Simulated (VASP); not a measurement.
The system is Al2InN3.

```xyz
6
Lattice="3.5109 0.0000 0.0000 -1.7555 3.0405 0.0000 0.0000 0.0000 8.5285" Properties=species:S:1:pos:R:3 pbc="T T T"
Al    0.0000    2.0270    5.7285
Al    1.7555    1.0135    2.8000
In    0.0000    0.0000    0.0000
N     0.0000    0.0000    4.2642
N     0.0000    2.0270    1.3383
N     1.7555    1.0135    7.1901
```

The cell was generated, and may not be a known phase.

| Property | Result |
| --- | --- |
| Program | VASP 6.6.1 |
| Task | relaxation of cell and atoms |
| Functional | PBE |
| Potentials or basis | VASP PAW PBE potentials, release 64 (Al, In_d, N) |
| Cutoff | 600 eV |
| k mesh | 4 × 4 × 2 |
| Occupations | gaussian, width 0.15 eV |
| Spin | no spin polarisation |

At the start: pressure -31.7 GPa; volume 15.17 Å³/atom.

Question: How do energy, volume and symmetry change on relaxing?

Answer: Over 9 steps the energy falls by 952.6 meV/atom and the volume is 9.93 Å³/atom (-34.5 %); space group P-3m1 (No. 164, to 0.1 Å) before and after.

The path:
```tsv
step	energy change (eV)	largest force (eV/Å)	pressure (GPa)	volume (Å³)
1	0.0000	1.6201	-31.68	91.04
2	-4.4847	4.5045	19.43	56.95
3	-4.6510	4.0131	4.13	60.52
4	-5.5534	1.3086	10.50	57.26
5	-5.5552	1.3173	11.09	57.10
6	-5.6216	0.8470	-8.43	62.18
7	-5.7118	0.0915	-0.93	59.90
8	-5.7118	0.0918	-0.72	59.84
9	-5.7153	0.0552	0.13	59.59
```

Final structure:
```xyz
6
Lattice="3.0267 0.0000 0.0000 -1.5134 2.6212 0.0000 0.0000 0.0000 7.5110" Properties=species:S:1:pos:R:3 pbc="T T T"
Al    0.0000    1.7475    4.9230
Al    1.5134    0.8737    2.5880
In    3.0267    0.0000    0.0000
N     1.5134    2.6212    3.7555
N     0.0000    1.7475    1.4802
N     1.5134    0.8737    6.0308
```

Caveat: the k points lie up to 0.60 Å⁻¹ apart in the final cell; the volume moved by over 15 % at a fixed basis, so the end points are rough; the relaxation stopped at a loose force limit of 0.08 eV/Å, so its end isn't a converged minimum.

Run time: the PBE cell relaxation behind this (6 atoms in its input) took 5 min on one MPI rank of Intel Xeon 8481C. Command: `mpirun -np 1 vasp_std > vasp.out`. The host was shared with other jobs, which can slow a run.
